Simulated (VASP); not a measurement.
Wanted: the native input for a VASP 6.6.1 run.

- Task: single point
- Functional: HSE06
- Potentials or basis: VASP PAW PBE potentials, release 64 (Al, As, Ga_d)
- Cutoff: 520 eV
- k mesh: 4 × 4 × 2
- Occupations: gaussian, width 0.01 eV
- Spin: no spin polarisation
- Dipole correction: no
- Grid for exact exchange (PRECFOCK): Normal
- Further INCAR settings: ALGO = Normal; EDIFF = 1e-07; NBANDS = 21
- Share of exact exchange: 0.25
- Screening parameter: 0.2079 1/Å

The system is AlGaAs2.

```
Al As Ga
1.0
     4.01551    0.00000    0.00000
     0.00000    4.01551    0.00000
     0.00000    0.00000    5.66230
Al As Ga
1 2 1
Direct
  0.00000 0.00000 0.00000
  0.00000 0.50000 0.24927
  0.50000 0.00000 0.75073
  0.50000 0.50000 0.50000
```

The input as run:

POSCAR

```
AlGaAs2
1.0
    4.0155116271      0.0000000000      0.0000000000
    0.0000000000      4.0155116271      0.0000000000
    0.0000000000      0.0000000000      5.6623033930
Al As Ga
1 2 1
Direct
    0.0000000000      0.0000000000      0.0000000000
    0.0000000000      0.5000000000      0.2492713591
    0.5000000000      0.0000000000      0.7507286409
    0.5000000000      0.5000000000      0.5000000000
```

INCAR.step1

```
SYSTEM = AlGaAs2
ALGO = Normal
EDIFF = 1E-5
ENCUT = 520
GGA = PE
ISIF = 2
ISMEAR = 0
LASPH = .True.
LCHARG = .False.
LREAL = .False.
LWAVE = .True.
NBANDS = 21
NELM = 80
PREC = Accurate
SIGMA = 0.01
```

INCAR.step2

```
SYSTEM = AlGaAs2
ALGO = Normal
EDIFF = 1E-7
ENCUT = 520
GGA = PE
HFSCREEN = 0.2079
ISIF = 2
ISMEAR = 0
ISTART = 1
LASPH = .True.
LCHARG = .False.
LHFCALC = .True.
LREAL = .False.
LWAVE = .False.
NBANDS = 21
NELM = 80
PREC = Accurate
PRECFOCK = Normal
SIGMA = 0.01
```

KPOINTS

```
k-points
0
Gamma
  4 4 2
  0 0 0
```

Potentials or basis: VASP PAW PBE potentials, release 64 (Al, As, Ga_d).

Command:

```bash
$ cat potpaw_PBE.64/Al/POTCAR potpaw_PBE.64/As/POTCAR potpaw_PBE.64/Ga_d/POTCAR > POTCAR
$ cp INCAR.step1 INCAR
$ mpirun -np 1 vasp_std > vasp.out
$ cp INCAR.step2 INCAR
$ mpirun -np 1 vasp_std > vasp.out
```

It gave:

```yaml
Pressure: 0.2 GPa
Largest_force: 0.035 eV/Å
Band_gap_on_the_k_mesh: 1.87 eV (least direct gap 1.94 eV)
```

Caveat: the k points lie up to 0.55 Å⁻¹ apart; the PAW data sets were made with another functional, which shifts forces and pressure a little.

Run time: 34 min on 1 thread of Intel Xeon 8481C (shared host), peak memory 0.33 GiB.
